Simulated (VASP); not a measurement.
# ZrS (P6_3mc) in VASP: notebook

The runs below take ZrS through single point, with PBE+D4, PBE.

All numbers are computed with VASP 6.6.1; they aren't measurements. Logs are shortened: lines on timing, memory, paths and dates and some standing lists are left out, and cuts for length are marked.

### 1 The cell of the first run

The structure is hexagonal, space group P6_3mc (No. 186). The conventional cell has a = 3.869 Å, b = 3.869 Å, c = 6.344 Å, α = 90.00°, β = 90.00°, γ = 120.00°. Zr (site symmetry 3m) has 4 S at 2.37 to 2.38 Å within 3.1 Å. Within 3.1 Å of S (site symmetry 3m) lie 4 Zr at 2.37 to 2.38 Å.

### 2 Single point, PBE+D4

INCAR reads:

```
PREC = Accurate
ENCUT = 500
EDIFF = 1E-6
ISMEAR = -1
SIGMA = 0.1
LREAL = False
LASPH = True
NELM = 120
ALGO = Normal
ISIF = 2
LWAVE = False
LCHARG = False
GGA = PE
IVDW = 13
NBANDS = 26
GGA_COMPAT = False
```

KPOINTS reads:

```
regular mesh
0
Gamma
  5 5 3
```

POSCAR reads:

```
ZrS
1.0
    1.9346200000      3.3508540000      0.0000000000
   -1.9346200000      3.3508540000      0.0000000000
    0.0000000000      0.0000000000      6.3440120000
Zr S
2 2
Direct
    0.3333300000      0.3333400000      0.0000000000
    0.6666600000      0.6666700000      0.5000000000
    0.3333300000      0.3333400000      0.3750000000
    0.6666600000      0.6666700000      0.8750000000
```

Potentials or basis: VASP PAW PBE potentials, release 64 (Zr_sv, S).

Run with:

```
$ cat potpaw_PBE.64/Zr_sv/POTCAR potpaw_PBE.64/S/POTCAR > POTCAR
$ mpirun -np 1 vasp_std > vasp.out
```

OUTCAR:

```text
PREC = Accurate
   ENCUT = 500
   EDIFF = 1E-6
   ISMEAR = -1
   LREAL = False
   LASPH = True
   NELM = 120
   ISIF = 2
   GGA = PE
   IVDW = 13

 ion  position               nearest neighbor table
   1  0.333  0.333  0.000-   4 2.37   4 2.37   4 2.37   3 2.38   2 3.88   2 3.88   2 3.88   2 3.88
                             2 3.88   2 3.88
   2  0.667  0.667  0.500-   3 2.37   3 2.37   3 2.37   4 2.38   1 3.88   1 3.88   1 3.88   1 3.88
                             1 3.88   1 3.88
   3  0.333  0.333  0.375-   2 2.37   2 2.37   2 2.37   1 2.38
   4  0.667  0.667  0.875-   1 2.37   1 2.37   1 2.37   2 2.38

  LATTYP: Found a hexagonal cell.
 ALAT       =     3.8692346884
 C/A-ratio  =     1.6396038263

  Lattice vectors:

 A1 = (   1.9346200000,  -3.3508540000,   0.0000000000)
 A2 = (   1.9346200000,   3.3508540000,   0.0000000000)
 A3 = (   0.0000000000,   0.0000000000,   6.3440120000)

Analysis of symmetry for initial positions (statically):
=====================================================================
 Subroutine PRICEL returns:
 Original cell was already a primitive cell.

 Routine SETGRP: Setting up the symmetry group for a
 hexagonal supercell.

 Subroutine GETGRP returns: Found  4 space group operations
 (whereof  1 operations were pure point group operations)
 out of a pool of 24 trial point group operations.

The static configuration has the point symmetry C_1 .
 The point group associated with its full space group is C_2v.

Analysis of symmetry for dynamics (positions and initial velocities):
=====================================================================
 Subroutine PRICEL returns:
 Original cell was already a primitive cell.

 Routine SETGRP: Setting up the symmetry group for a
 hexagonal supercell.

 Subroutine GETGRP returns: Found  4 space group operations
 (whereof  1 operations were pure point group operations)
 out of a pool of 24 trial point group operations.

The dynamic configuration has the point symmetry C_1 .
 The point group associated with its full space group is C_2v.

 Subroutine INISYM returns: Found  4 space group operations
 (whereof  1 operations are pure point group operations),
 and found     1 'primitive' translations

----------------------------------------------------------------------------------------

                                     Primitive cell

  volume of cell :      82.2518

  direct lattice vectors                    reciprocal lattice vectors
     1.934620000  3.350854000  0.000000000     0.258448688  0.149215692  0.000000000
    -1.934620000  3.350854000  0.000000000    -0.258448688  0.149215692  0.000000000
     0.000000000  0.000000000  6.344012000     0.000000000  0.000000000  0.157628958

  length of vectors
     3.869234688  3.869234688  6.344012000     0.298430975  0.298430975  0.157628958

  position of ions in fractional coordinates (direct lattice)
     0.333330000  0.333340000  0.000000000
     0.666660000  0.666670000  0.500000000
     0.333330000  0.333340000  0.375000000
     0.666660000  0.666670000  0.875000000

  ion indices of the primitive-cell ions
   primitive index   ion index
                 1           1
                 2           2
                 3           3
                 4           4

----------------------------------------------------------------------------------------

 KPOINTS: regular mesh

Automatic generation of k-mesh.
 Grid dimensions read from file:
 generate k-points for:    5    5    3

 Generating k-lattice:

  Cartesian coordinates                     Fractional coordinates (reciprocal lattice)
     0.051689738  0.029843138  0.000000000     0.200000000 -0.000000000  0.000000000
    -0.051689738  0.029843138  0.000000000    -0.000000000  0.200000000  0.000000000
     0.000000000  0.000000000  0.052542986     0.000000000  0.000000000  0.333333333

  Length of vectors
     0.059686195  0.059686195  0.052542986

  Shift w.r.t. Gamma in fractional coordinates (k-lattice)
     0.000000000  0.000000000  0.000000000

 Subroutine IBZKPT returns following result:
 ===========================================

 Found     18 irreducible k-points:

 Following reciprocal coordinates:
            Coordinates               Weight
  0.000000  0.000000  0.000000      1.000000
  0.200000  0.000000  0.000000      4.000000
  0.200000  0.200000  0.000000      2.000000
  0.400000 -0.000000  0.000000      4.000000
  0.400000  0.400000  0.000000      2.000000
  0.400000  0.200000  0.000000      4.000000
[... 10 lines left out ...]
 -0.400000  0.200000  0.333333      8.000000
  0.400000 -0.400000  0.333333      4.000000
   k-points           NKPTS =     18   k-points in BZ     NKDIM =     18   number of bands    NBANDS=     26
   number of dos      NEDOS =    301   number of ions     NIONS =      4
   total plane-waves  NPLWV =  37632
   dimension x,y,z NGX =    28 NGY =   28 NGZ =   48
   dimension x,y,z NGXF=    56 NGYF=   56 NGZF=   96
   ions per type =               2   2
   NGX,Y,Z   is equivalent  to a cutoff of  12.03, 12.03, 12.58 a.u.
   NGXF,Y,Z  is equivalent  to a cutoff of  24.06, 24.06, 25.16 a.u.
 SYSTEM =  unknown system
   PREC   = accura    normal or accurate (medium, high low for compatibility)
   ISTART =      0    job   : 0-new  1-cont  2-samecut
   ICHARG =      2    charge: 1-file 2-atom 10-const
   ISPIN  =      1    spin polarized calculation?
   LNONCOLLINEAR =      F non collinear calculations
   LSORBIT =      F    spin-orbit coupling
   LASPH  =      T    aspherical Exc in radial PAW
   ENCUT  =  500.0 eV  36.75 Ry    6.06 a.u.   7.05  7.05 11.57*2*pi/ulx,y,z
   NELM   =    120;   NELMIN=  2; NELMDL= -5     # of ELM steps
   EDIFF  = 0.1E-05   stopping-criterion for ELM
   LREAL  =      F    real-space projection
[... 7 lines left out ...]
   TEBEG  =    0.0;   TEEND  =   0.0 temperature during run
   PSTRESS=    0.0 pullay stress
   NELECT =      36.0000    total number of electrons
   NUPDOWN=      -1.0000    fix difference up-down
   EMIN   =  10.00;   EMAX   =-10.00  energy-range for DOS
   EFERMI =   0.00;   METHOD = LEGACY
   ISMEAR =    -1;   SIGMA  =   0.10  broadening in eV -4-tet -1-fermi 0-gaus
   EFERMI_NEDOS =   21; number of points for ismear=-14 and -15
   IALGO  =     38    algorithm
   IMIX   =      4    mixing-type and parameters
     AMIX     =   0.40;   BMIX     =  1.00
     AMIX_MAG =   1.60;   BMIX_MAG =  1.00
  volume/ion in A,a.u.               =      20.56       138.77
  Fermi-wavevector in a.u.,A,eV,Ry     =   1.242970  2.348873 21.020649  1.544974
  Thomas-Fermi vector in A             =   2.377301
   LORBIT       =      0    0 simple, 1 ext, 2 COOP (PROOUT), +10 PAW based schemes
   GGA     = PE    functional components
   LHFCALC =     F    Hartree Fock is set to
   AEXX    =    0.0000 exact exchange contribution
   IVDW    =    13    specifies the selected vdW correction
   LEPSILON=     F    determine dielectric tensor
   LRPA    =     F    only Hartree local field effects (RPA)
 non-spin polarized calculation
  energy-cutoff  :      500.00
  volume of cell :       82.25
 maximum number of plane-waves:      2102
   NGX = 15   NGY = 15   NGZ = 23

 number of electron      36.0000004 magnetization

 Free energy of the ion-electron system (eV)
  ---------------------------------------------------
  ext. energy  EPLUGINS =         0.00000000
  ---------------------------------------------------
  free energy    TOTEN  =       -28.48528499 eV

  energy without entropy =      -28.37983890  energy(sigma->0) =      -28.43256195

 E-fermi :   8.5996     XC(G=0): -10.4393

 val. band max:        8.5459562101   @ k =   0.4000  -0.0000   0.3333
 cond. band min:       8.6137010414   @ k =   0.2000   0.0000   0.3333
 fundamental gap:      0.0677448313
 Fermi energy:         8.5995910617

 k-point     1 :       0.0000    0.0000    0.0000
  band No.  band energies     occupation
      1     -40.6794      2.00000
      2     -40.6619      2.00000
      3     -19.0851      2.00000
      4     -18.8272      2.00000
      5     -18.8271      2.00000
      6     -18.8002      2.00000
[... 18 lines left out ...]
     25      12.2638      0.00000
     26      12.5371      0.00000

 k-point     2 :       0.2000    0.0000    0.0000
  band No.  band energies     occupation
      1     -40.6737      2.00000
      2     -40.6592      2.00000
      3     -19.0620      2.00000
      4     -18.8950      2.00000
      5     -18.8736      2.00000
      6     -18.8464      2.00000
[... 18 lines left out ...]
     25      13.0781      0.00000
     26      13.6106      0.00000

 k-point     3 :       0.2000    0.2000    0.0000
  band No.  band energies     occupation
      1     -40.6737      2.00000
      2     -40.6592      2.00000
      3     -19.0620      2.00000
      4     -18.8950      2.00000
      5     -18.8736      2.00000
      6     -18.8464      2.00000
[... 18 lines left out ...]
     25      13.0781      0.00000
     26      13.6124      0.00000

 k-point     4 :       0.4000   -0.0000    0.0000
  band No.  band energies     occupation
      1     -40.6636      2.00000
      2     -40.6559      2.00000
      3     -19.0628      2.00000
      4     -19.0081      2.00000
      5     -18.9444      2.00000
      6     -18.8765      2.00000
[... 18 lines left out ...]
     25      12.1406      0.00000
     26      12.4521      0.00000
[... 322 lines left out ...]
      1     -40.6634      2.00000
      2     -40.6587      2.00000
      3     -19.0464      2.00000
      4     -19.0088      2.00000
      5     -18.8910      2.00000
      6     -18.8802      2.00000
[... 18 lines left out ...]
     25      12.6370      0.00000
     26      13.1154      0.00000

 k-point    17 :      -0.4000    0.2000    0.3333
  band No.  band energies     occupation
      1     -40.6586      2.00000
      2     -40.6568      2.00000
      3     -19.0708      2.00000
      4     -19.0552      2.00000
      5     -18.9163      2.00000
      6     -18.8854      2.00000
[... 18 lines left out ...]
     25      12.0421      0.00000
     26      12.3989      0.00000

 k-point    18 :       0.4000   -0.4000    0.3333
  band No.  band energies     occupation
      1     -40.6586      2.00000
      2     -40.6568      2.00000
      3     -19.0708      2.00000
      4     -19.0552      2.00000
      5     -18.9163      2.00000
      6     -18.8854      2.00000
[... 18 lines left out ...]
     25      12.0421      0.00000
     26      12.3988      0.00000

------------------------ aborting loop because EDIFF is reached ----------------------------------------

  DFT-D4 for vdW energy calculation

  Edisp (eV):   -1.17566

  FORCE on cell =-STRESS in cart. coord.  units (eV):
  Direction    XX          YY          ZZ          XY          YZ          ZX
  --------------------------------------------------------------------------------------
  -------------------------------------------------------------------------------------
  Total       7.80083     7.80280     7.72197     0.00000     0.00000     0.00000
  in kB     151.95191   151.99037   150.41578     0.00000     0.00000     0.00000
  external pressure =      151.45 kB  Pullay stress =        0.00 kB

 VOLUME and BASIS-vectors are now :
 -----------------------------------------------------------------------------
  energy-cutoff  :      500.00
  volume of cell :       82.25
      direct lattice vectors                 reciprocal lattice vectors
     1.934620000  3.350854000  0.000000000     0.258448688  0.149215692  0.000000000
    -1.934620000  3.350854000  0.000000000    -0.258448688  0.149215692  0.000000000
     0.000000000  0.000000000  6.344012000     0.000000000  0.000000000  0.157628958

 POSITION                                       TOTAL-FORCE (eV/Angst)
 -----------------------------------------------------------------------------------
     -0.00002      2.23391      0.00000         0.000000     -0.000372      0.675709
     -0.00002      4.46779      3.17201         0.000000      0.000372      0.675709
     -0.00002      2.23391      2.37900         0.000000     -0.000372     -0.675709
     -0.00002      4.46779      5.55101         0.000000      0.000372     -0.675709
 -----------------------------------------------------------------------------------
    total drift:                                0.000000     -0.000000      0.000265

  FREE ENERGIE OF THE ION-ELECTRON SYSTEM (eV)
  ---------------------------------------------------
  free  energy   TOTEN  =       -29.6609431900 eV

  energy  without entropy=      -29.5554970980  energy(sigma->0) =      -29.60822014
```

Run time: 27 s. Hardware: 1 thread of Intel Xeon 8481C, shared host; peak memory 0.19 GiB.

What came out:

* Free energy: -29.6609 eV
* Pressure: 15.1 GPa
* Largest force: 0.676 eV/Å
* Band gap on the k mesh: zero (bands 18 and 19 overlap by 0.57 eV)
* Dispersion energy per atom: -0.294 eV

Forces on the atoms (eV/Å):
```
Zr   0.000  0.000  0.676
Zr   0.000  0.000  0.676
S    0.000  0.000 -0.676
S    0.000  0.000 -0.676
```

Stress tensor (GPa, compression positive):
```
15.20  0.00  0.00
 0.00 15.20  0.00
 0.00  0.00 15.04
```

Caveat: the k points lie up to 0.38 Å⁻¹ apart, too coarse for converged energies and pressures of a metal.

### 3 Single point, PBE

INCAR reads:

```
SYSTEM = ZrS
PREC     = Accurate       ! precision mode
ENCUT    = 500            ! plane-wave cutoff, eV
EDIFF    = 1E-6           ! SCF threshold, eV
ISMEAR   = -1             ! smearing method
SIGMA    = 0.1            ! smearing width, eV
LREAL    = .False.        ! projectors in reciprocal space
LASPH    = .True.         ! aspherical terms in the spheres
NELM     = 120            ! most SCF steps
ALGO     = Normal         ! electronic algorithm
ISIF     = 2              ! what is computed and relaxed
LWAVE    = .False.        ! write WAVECAR
LCHARG   = .False.        ! write CHGCAR
GGA      = PE             ! functional
NBANDS   = 26             ! bands
GGA_COMPAT= .False.
```

KPOINTS reads:

```
Automatic mesh
0
Gamma
  5 5 3
  0 0 0
```

POSCAR is that of step 2.

Potentials or basis: VASP PAW PBE potentials, release 64 (Zr_sv, S).

Run with:

```
$ cat potpaw_PBE.64/Zr_sv/POTCAR potpaw_PBE.64/S/POTCAR > POTCAR
$ mpirun -np 1 vasp_std > vasp.out
```

It took 34 s on 1 thread of Intel Xeon 8481C, shared host; peak memory 0.19 GiB.

Results (log left out):

```
Free energy            : -28.4853 eV
Pressure               : 17.7 GPa
Largest force          : 0.672 eV/Å
Band gap on the k mesh : zero (bands 18 and 19 overlap by 0.57 eV)
```

Forces on the atoms (eV/Å):
```
Zr   0.000  0.000  0.672
Zr   0.000  0.000  0.672
S    0.000  0.000 -0.672
S    0.000  0.000 -0.672
```

Stress tensor (GPa, compression positive):
```
17.74  0.00  0.00
 0.00 17.74  0.00
 0.00  0.00 17.54
```

Levels at points of the mesh, in eV from the Fermi level:
| k point | band 14 | band 15 | band 16 | band 17 | band 18 | band 19 | band 20 | band 21 | band 22 | band 23 |
| --- | --- | --- | --- | --- | --- | --- | --- | --- | --- | --- |
| (0.00, 0.00, 0.00) | -5.65 | -5.25 | -5.25 | -0.41 | -0.41 | 0.59 | 0.91 | 1.23 | 1.23 | 3.36 |

Caveat: the k points lie up to 0.38 Å⁻¹ apart, too coarse for converged energies and pressures of a metal.

The gap in the log of VASP goes by the Fermi energy; the results here count the filled bands.